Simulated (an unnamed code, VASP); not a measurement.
**ScB4 in VASP and in the unnamed code**

The input INCAR:

```
SYSTEM = ScB4
PREC     = Accurate       ! precision mode
ENCUT    = 600            ! plane-wave cutoff, eV
EDIFF    = 1E-7           ! SCF threshold, eV
ISMEAR   = 0              ! smearing method
SIGMA    = 0.1            ! smearing width, eV
LREAL    = .False.        ! projectors in reciprocal space
LASPH    = .True.         ! aspherical terms in the spheres
NELM     = 100            ! most SCF steps
ALGO     = Fast           ! electronic algorithm
ISIF     = 3              ! what is computed and relaxed
LWAVE    = .False.        ! write WAVECAR
LCHARG   = .False.        ! write CHGCAR
GGA      = PE             ! functional
IBRION   = 2              ! ionic algorithm
NSW      = 100            ! ionic steps
EDIFFG   = -0.01          ! ionic threshold
```

KPOINTS

```
Automatic mesh
0
Gamma
  6 6 10
  0 0 0
```

Contents of POSCAR:

```
ScB4
1.0
    6.0663799675      0.0000000000      0.0000000000
   -3.0331899838      5.2536391609      0.0000000000
    0.0000000000      0.0000000000      4.2129580709
Sc B
2 8
Direct
    0.3333333333      0.6666666667      0.0000000000
    0.6666666667      0.3333333333      0.0000000000
    0.4255992635      0.8511985270      0.5000000000
    0.1488014730      0.5744007365      0.5000000000
    0.4255992635      0.5744007365      0.5000000000
    0.5744007365      0.1488014730      0.5000000000
    0.8511985270      0.4255992635      0.5000000000
    0.5744007365      0.4255992635      0.5000000000
    0.0000000000      0.0000000000      0.2048302800
    0.0000000000      0.0000000000      0.7951697200
```

Input for the unnamed code:

```yaml
crystal:
  lattice:
    - [6.0663799675, 0.0, 0.0]
    - [-3.0331899838, 5.2536391609, 0.0]
    - [0.0, 0.0, 4.2129580709]
  atoms:
    - { symbol: Sc, position: [0.3333333333, 0.6666666667, 0.0] }
    - { symbol: Sc, position: [0.6666666667, 0.3333333333, 0.0] }
    - { symbol: B, position: [0.4255992635, 0.851198527, 0.5] }
    - { symbol: B, position: [0.148801473, 0.5744007365, 0.5] }
    - { symbol: B, position: [0.4255992635, 0.5744007365, 0.5] }
    - { symbol: B, position: [0.5744007365, 0.148801473, 0.5] }
    - { symbol: B, position: [0.851198527, 0.4255992635, 0.5] }
    - { symbol: B, position: [0.5744007365, 0.4255992635, 0.5] }
    - { symbol: B, position: [0.0, 0.0, 0.20483028] }
    - { symbol: B, position: [0.0, 0.0, 0.79516972] }
basis:
  ecutwfc: 420
kpoints:
  mp_grid: { grid: [6, 6, 10] }
hamiltonian:
  xc: pbe
scf:
  occupations: { method: gaussian, width: 0.1 }
output:
  forces: true
  stress: true
  eigenvalues: true
  write_density: true
  write_potential: true
  elf: true
  volumetric_format: npy
relax:
  adjacent_minimum: "off"
  f_tol: 0.01
  max_steps: 80
  cell: { stress_tol: 0.05 }
```

Alike in both runs: task relaxation of cell and atoms; functional PBE; k mesh 6 × 6 × 10; occupations gaussian, width 0.1 eV; no spin polarisation.

|  | VASP | unnamed code |
| --- | --- | --- |
| version | VASP 6.6.1 | unnamed code |
| potentials or method | VASP PAW PBE potentials, release 64 (Sc_sv, B) | scalar-relativistic, plane waves, PAW |
| plane-wave cutoff (eV) | 600 | 420 |
| valence electrons in the cell | 46 | 46 |

|  | VASP | unnamed code | unnamed code less VASP |
| --- | --- | --- | --- |
| gap on the k mesh at the Fermi level, each at its own relaxed structure (eV) | none | none | - |
| relaxed volume (Å³/atom) | 13.47 | 13.45 | -0.022 |
| relaxed length of the cell vector where the two differ most in proportion (Å) | 4.225 | 4.218 | -0.0062 |

A gap of «none» marks a metal or a gap that the smearing closes.

Cost of the runs:

|  | VASP | unnamed code |
| --- | --- | --- |
| wall time | not given | 92 s |
| run on | 1 core | 1 thread |
| processor | virtual AMD Turin | Intel Xeon at 2.5 GHz (Skylake/Cascade Lake) |
| launch command | `mpirun -np 1 vasp_std > vasp.out` | `dft run input.yaml --threads 1 --pin off --max-ram 2560MiB --backend cpu --events-out ev --progress --plain --runs-dir out` |

Each time is that of a single run on a shared host, so it is rough. The unnamed code's time covers its whole relaxation, of 4 steps. The unnamed code was a development build.
